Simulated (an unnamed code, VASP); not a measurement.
**CdTe in VASP and in the unnamed code**

```
CELL_PARAMETERS angstrom
0.04920 3.27996 3.27996
3.27996 0.04920 3.27996
3.32915 3.32915 0.00000
ATOMIC_POSITIONS crystal
Cd 0.00296 0.00296 0.99704
Te 0.24704 0.24704 0.25296
```

Change from the starting cell: shear_xy strain +3.0%.

Alike in both runs: task single point; functional r2SCAN; k mesh 6 × 6 × 6; no spin polarisation.

|  | VASP | unnamed code |
| --- | --- | --- |
| version | VASP 6.6.1 | unnamed code |
| potentials or method | VASP PAW PBE potentials, release 64 (Cd, Te) | plane waves, PAW |
| plane-wave cutoff (eV) | 520 | 500 |
| occupations | gaussian, width 0.01 eV | fixed |
| valence electrons in the cell | 18 | 36 |

|  | VASP | unnamed code | unnamed code less VASP |
| --- | --- | --- | --- |
| gap on the k mesh at the Fermi level (eV) | 1.07 | 1.08 | +0.008 |
| pressure (GPa) | 0.1 | 0.0 | -0.11 |
| traceless stress, the component that is largest in VASP (GPa) | -0.60 | -0.60 | +0.004 |

VASP's potentials were made for PBE, not for r2SCAN. VASP's potentials hold 18 valence electrons a cell and the unnamed code's 36, so a difference there can come from the potentials and not from the codes.

Spin-orbit coupling is off throughout.

Run times:

- unnamed code: 2.4 s of wall time on 4 threads of an AMD EPYC 9R45 (Zen 5), started by `dft run input.yaml --threads 4 --pin off --max-ram 4608MiB --backend cpu --events-out ev --progress --plain --runs-dir out`.

Each run was timed once on a host shared with other jobs, which can slow it. A time includes anything else that the run computed. The unnamed code was a development build.
